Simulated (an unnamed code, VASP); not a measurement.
**Two plane-wave programs on SnPb3Se4**

```
CELL_PARAMETERS angstrom
4.37117 0.00000 0.00000
0.00000 4.37117 0.00000
0.00000 0.00000 12.36338
ATOMIC_POSITIONS crystal
Sn 0.50000 0.50000 0.00000
Pb 0.00000 0.00000 0.75126
Pb 0.00000 0.00000 0.24874
Pb 0.50000 0.50000 0.50000
Se 0.00000 0.00000 0.00000
Se 0.50000 0.50000 0.24605
Se 0.00000 0.00000 0.50000
Se 0.50000 0.50000 0.75395
```

Alike in both runs: task single point; functional PBE; k mesh 4 × 4 × 2; occupations gaussian, width 0.1 eV; no spin polarisation.

|  | VASP | unnamed code |
| --- | --- | --- |
| version | VASP 6.6.1 | unnamed code |
| potentials or method | VASP PAW PBE potentials, release 64 (Sn_d, Pb_d, Se) | scalar-relativistic, plane waves, PAW |
| plane-wave cutoff (eV) | 520 | 420 |
| valence electrons in the cell | 80 | 120 |

|  | VASP | unnamed code | unnamed code less VASP |
| --- | --- | --- | --- |
| gap on the k mesh at the Fermi level (eV) | none | none | - |
| pressure (GPa) | -0.1 | -0.1 | +0.02 |
| rms of the force components (eV/Å) | 0.011 | 0.011 | +0.0001 |

Atom by atom the forces differ by 0.000 eV/Å (rms over components). A gap of «none» marks a metal or a gap that the smearing closes. With one functional, cell and mesh, what is left measures potentials, basis and numerics. VASP's potentials hold 80 valence electrons a cell and the unnamed code's 120, so a difference there can come from the potentials and not from the codes.

Neither program's run includes spin-orbit coupling.

Time and hardware:

|  | VASP | unnamed code |
| --- | --- | --- |
| wall time | not given | 2.9 s |
| run on | 1 core | 4 threads |
| processor | Intel Xeon 6975P-C (Granite Rapids) | Arm Neoverse V1 |
| launch command | `mpirun -np 1 vasp_std > vasp.out` | `dft run input.yaml --threads 4 --pin off --max-ram 8192MiB --backend cpu --events-out ev --progress --plain --runs-dir out` |

Each time is that of a single run on a host shared with other jobs, which can slow it. A time includes anything else that the run computed. The unnamed code was a development build. These times show the scale of the cost.
